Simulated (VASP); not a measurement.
# NaTl2AgF6 (Fm-3m) in VASP: single point with r2SCAN

Aim: the single point of NaTl2AgF6 with r2SCAN.

Everything below comes from runs of VASP 6.6.1. Logs are shortened: lines on timing, memory, paths and dates and some standing lists are left out, and cuts for length are marked.

**1. The cell of the first run**

It takes space group Fm-3m (No. 225, cubic). Conventional cell: a = 8.725 Å, b = 8.725 Å, c = 8.725 Å, α = 90.00°, β = 90.00°, γ = 90.00°. Within 4.1 Å of Tl (site symmetry -43m) lie 12 F at 3.09 Å and 4 Na at 3.78 Å and 4 Ag at 3.78 Å. Within 2.7 Å of F (site symmetry 4mm) lie 1 Ag at 2.05 Å and 1 Na at 2.31 Å. Within 3.1 Å of Na (site symmetry m-3m) lie 6 F at 2.31 Å. Within 2.7 Å of Ag (site symmetry m-3m) lie 6 F at 2.05 Å.

**2. Single point, r2SCAN**

POSCAR

```
NaTl2AgF6
1.0
    0.0000000000      4.3623400000      4.3623400000
    4.3623400000      0.0000000000      4.3623400000
    4.3623400000      4.3623400000      0.0000000000
Tl F Na Ag
2 6 1 1
Direct
    0.2500000000      0.2500000000      0.2500000000
    0.7500000000      0.7500000000      0.7500000000
    0.7650000000      0.2350000000      0.2350000000
    0.2350000000      0.7650000000      0.2350000000
    0.2350000000      0.7650000000      0.7650000000
    0.7650000000      0.2350000000      0.7650000000
    0.2350000000      0.2350000000      0.7650000000
    0.7650000000      0.7650000000      0.2350000000
    0.5000000000      0.5000000000      0.5000000000
    0.0000000000      0.0000000000      0.0000000000
```

INCAR.step1

```
PREC = Accurate
ENCUT = 520
ISMEAR = -1
SIGMA = 0.1
LREAL = False
LASPH = True
NELM = 100
NBANDS = 54
GGA = PE
ALGO = Normal
EDIFF = 1E-4
LWAVE = True
LCHARG = False
```

INCAR.step2

```
PREC = Accurate
ENCUT = 520
EDIFF = 1E-7
ISMEAR = -1
SIGMA = 0.1
LREAL = False
LASPH = True
NELM = 100
ALGO = Normal
ISIF = 2
LWAVE = False
LCHARG = True
METAGGA = R2SCAN
LMIXTAU = True
LELF = True
LVHAR = True
NBANDS = 54
ISTART = 1
```

KPOINTS

```
regular mesh
0
Gamma
  7 7 7
```

Potentials or basis: VASP PAW PBE potentials, release 64 (Tl_d, F, Na_pv, Ag).

The run is started by

```sh
$ cat potpaw_PBE.64/Tl_d/POTCAR potpaw_PBE.64/F/POTCAR potpaw_PBE.64/Na_pv/POTCAR potpaw_PBE.64/Ag/POTCAR > POTCAR
$ cp INCAR.step1 INCAR
$ mpirun -np 1 vasp_std > vasp.out
$ cp INCAR.step2 INCAR
$ mpirun -np 1 vasp_std > vasp.out
```

OUTCAR:

```text
PREC = Accurate
   ENCUT = 520
   EDIFF = 1E-7
   ISMEAR = -1
   LREAL = False
   LASPH = True
   NELM = 100
   ISIF = 2
   METAGGA = R2SCAN
   ISTART = 1

 ion  position               nearest neighbor table
   1  0.250  0.250  0.250-  10 3.78  10 3.78  10 3.78  10 3.78
   2  0.750  0.750  0.750-  10 3.78  10 3.78  10 3.78  10 3.78
   3  0.765  0.235  0.235-  10 2.05   9 2.31
   4  0.235  0.765  0.235-  10 2.05   9 2.31
   5  0.235  0.765  0.765-  10 2.05   9 2.31
   6  0.765  0.235  0.765-  10 2.05   9 2.31
   7  0.235  0.235  0.765-  10 2.05   9 2.31
   8  0.765  0.765  0.235-  10 2.05   9 2.31
   9  0.500  0.500  0.500-   3 2.31   4 2.31   5 2.31   6 2.31   7 2.31   8 2.31
  10  0.000  0.000  0.000-   3 2.05   4 2.05   5 2.05   6 2.05   7 2.05   8 2.05   2 3.78   2 3.78
                             1 3.78   2 3.78   2 3.78   1 3.78   1 3.78   1 3.78

  LATTYP: Found a face centered cubic cell.
 ALAT       =     8.7246800000

  Lattice vectors:

 A1 = (   0.0000000000,   4.3623400000,   4.3623400000)
 A2 = (   4.3623400000,   0.0000000000,   4.3623400000)
 A3 = (   4.3623400000,   4.3623400000,   0.0000000000)

Analysis of symmetry for initial positions (statically):
=====================================================================
 Subroutine PRICEL returns:
 Original cell was already a primitive cell.

 Routine SETGRP: Setting up the symmetry group for a
 face centered cubic supercell.

 Subroutine GETGRP returns: Found 48 space group operations
 (whereof 48 operations were pure point group operations)
 out of a pool of 48 trial point group operations.

The static configuration has the point symmetry O_h .

Analysis of symmetry for dynamics (positions and initial velocities):
=====================================================================
 Subroutine PRICEL returns:
 Original cell was already a primitive cell.

 Routine SETGRP: Setting up the symmetry group for a
 face centered cubic supercell.

 Subroutine GETGRP returns: Found 48 space group operations
 (whereof 48 operations were pure point group operations)
 out of a pool of 48 trial point group operations.

The dynamic configuration has the point symmetry O_h .

 Subroutine INISYM returns: Found 48 space group operations
 (whereof 48 operations are pure point group operations),
 and found     1 'primitive' translations

----------------------------------------------------------------------------------------

[... 111 lines left out ...]
   POTIM  = 0.5000    time-step for ionic-motion
   TEBEG  =    0.0;   TEEND  =   0.0 temperature during run
   PSTRESS=    0.0 pullay stress
   NELECT =      86.0000    total number of electrons
   NUPDOWN=      -1.0000    fix difference up-down
   EMIN   =  10.00;   EMAX   =-10.00  energy-range for DOS
   EFERMI =   0.00;   METHOD = LEGACY
   ISMEAR =    -1;   SIGMA  =   0.10  broadening in eV -4-tet -1-fermi 0-gaus
   EFERMI_NEDOS =   21; number of points for ismear=-14 and -15
   IALGO  =     38    algorithm
   IMIX   =      4    mixing-type and parameters
     AMIX     =   0.40;   BMIX     =  1.00
     AMIX_MAG =   1.60;   BMIX_MAG =  1.00
  volume/ion in A,a.u.               =      16.60       112.04
  Fermi-wavevector in a.u.,A,eV,Ry     =   1.314755  2.484527 23.518766  1.728581
  Thomas-Fermi vector in A             =   2.444986
   LORBIT       =      0    0 simple, 1 ext, 2 COOP (PROOUT), +10 PAW based schemes
   METAGGA = R2SCAN    functional components
   LHFCALC =     F    Hartree Fock is set to
   AEXX    =    0.0000 exact exchange contribution
   IVDW    =     0    specifies the selected vdW correction
   LEPSILON=     F    determine dielectric tensor
   LRPA    =     F    only Hartree local field effects (RPA)
 non-spin polarized calculation
  energy-cutoff  :      520.00
  volume of cell :      166.03
 maximum number of plane-waves:      4500
 NGX is ok and might be reduce to    48

 number of electron      86.0000019 magnetization

 Free energy of the ion-electron system (eV)
  ---------------------------------------------------
  ext. energy  EPLUGINS =         0.00000000
  ---------------------------------------------------
  free energy    TOTEN  =      -168.27083191 eV

  energy without entropy =     -168.03094871  energy(sigma->0) =     -168.15089031

 E-fermi :   0.9446     XC(G=0):  -9.9539

 val. band max:        0.9255548141   @ k =  -0.4286   0.1429   0.0000
 cond. band min:       0.9511624521   @ k =   0.2857   0.1429   0.0000
 fundamental gap:      0.0256076380
 Fermi energy:         0.9445526917

 k-point     1 :       0.0000    0.0000    0.0000
  band No.  band energies     occupation
      1     -22.1729      2.00000
      2     -21.9352      2.00000
      3     -21.9351      2.00000
      4     -21.9351      2.00000
      5     -21.8525      2.00000
      6     -21.8525      2.00000
[... 1129 lines left out ...]
     53      13.5470      0.00000
     54      13.6795      0.00000

------------------------ aborting loop because EDIFF is reached ----------------------------------------

  FORCE on cell =-STRESS in cart. coord.  units (eV):
  Direction    XX          YY          ZZ          XY          YZ          ZX
  --------------------------------------------------------------------------------------
  -------------------------------------------------------------------------------------
  Total       -0.2650084     -0.2650084     -0.2650084      0.0000000      0.0000000     -0.0000000
  in kB       -2.5572999     -2.5572999     -2.5572999      0.0000000      0.0000000     -0.0000000
  external PRESSURE =      -2.5572999 kB  Pullay stress =       0.0000000 kB

 VOLUME and BASIS-vectors are now :
 -----------------------------------------------------------------------------
  energy-cutoff  :      520.00
  volume of cell :      166.03
      direct lattice vectors                 reciprocal lattice vectors
     0.000000000  4.362340000  4.362340000    -0.114617384  0.114617384  0.114617384
     4.362340000  0.000000000  4.362340000     0.114617384 -0.114617384  0.114617384
     4.362340000  4.362340000  0.000000000     0.114617384  0.114617384 -0.114617384

 POSITION                                       TOTAL-FORCE (eV/Angst)
 -----------------------------------------------------------------------------------
      2.18117      2.18117      2.18117         0.000000      0.000000      0.000000
      6.54351      6.54351      6.54351        -0.000000      0.000000      0.000000
      2.05030      4.36234      4.36234         0.637894      0.000000      0.000000
      4.36234      2.05030      4.36234         0.000000      0.637894      0.000000
      6.67438      4.36234      4.36234        -0.637894      0.000000      0.000000
      4.36234      6.67438      4.36234         0.000000     -0.637894      0.000000
      4.36234      4.36234      2.05030         0.000000      0.000000      0.637894
      4.36234      4.36234      6.67438         0.000000      0.000000     -0.637894
      4.36234      4.36234      4.36234         0.000000      0.000000      0.000000
      0.00000      0.00000      0.00000         0.000000      0.000000      0.000000
 -----------------------------------------------------------------------------------
    total drift:                               -0.000000     -0.000000     -0.000000

  FREE ENERGIE OF THE ION-ELECTRON SYSTEM (eV)
  ---------------------------------------------------
  free  energy   TOTEN  =      -168.2708319130 eV

  energy  without entropy=     -168.0309487134  energy(sigma->0) =     -168.15089031
```

OSZICAR.step1:

```text
N       E                     dE             d eps       ncg     rms          rms(c)
DAV:   1     0.785069167723E+03    0.78507E+03   -0.46344E+04  2160   0.162E+03
DAV:   2     0.322198540124E+02   -0.75285E+03   -0.71898E+03  2318   0.418E+02
DAV:   3    -0.427112692881E+02   -0.74931E+02   -0.73584E+02  2316   0.133E+02
DAV:   4    -0.446340464200E+02   -0.19228E+01   -0.19154E+01  2376   0.223E+01
DAV:   5    -0.446657177465E+02   -0.31671E-01   -0.31663E-01  2422   0.297E+00    0.233E+01
DAV:   6    -0.368555366828E+02    0.78102E+01   -0.35420E+01  2528   0.365E+01    0.212E+01
DAV:   7    -0.362935093539E+02    0.56203E+00   -0.44846E+00  2398   0.151E+01    0.101E+01
DAV:   8    -0.362284503885E+02    0.65059E-01   -0.79643E-01  2702   0.529E+00    0.490E+00
DAV:   9    -0.362181584550E+02    0.10292E-01   -0.80696E-02  2492   0.197E+00    0.593E-01
DAV:  10    -0.362147430671E+02    0.34154E-02   -0.23104E-02  2730   0.948E-01    0.362E-01
DAV:  11    -0.362155635856E+02   -0.82052E-03   -0.20229E-03  2350   0.255E-01    0.869E-02
DAV:  12    -0.362155725744E+02   -0.89888E-05   -0.39616E-04  2032   0.146E-01
   1 F= -.36215573E+02 E0= -.36097418E+02  d E =-.236309E+00
```

Run time: 15 min. Hardware: 1 thread of Intel Xeon Platinum 8259CL at 2.50GHz (Skylake/Cascade Lake), shared host; peak memory 0.47 GiB.

Results:

* Free energy: -168.2708 eV
* Pressure: -0.3 GPa
* Largest force: 0.638 eV/Å
* Band gap on the k mesh: zero (bands 43 and 44 overlap by 0.08 eV)

Forces in eV/Å, atoms in the order of the input:
```
Tl   0.000  0.000  0.000
Tl   0.000  0.000  0.000
F    0.638  0.000  0.000
F    0.000  0.638  0.000
F   -0.638  0.000  0.000
F    0.000 -0.638  0.000
F    0.000  0.000  0.638
F    0.000  0.000 -0.638
Na   0.000  0.000  0.000
Ag   0.000  0.000  0.000
```

Caveat: the PAW data sets were made with another functional, which shifts forces and pressure a little; spin-orbit coupling is left out, which moves the levels of the heavy elements.

The gap in the log of VASP goes by the Fermi energy; the results here count the filled bands.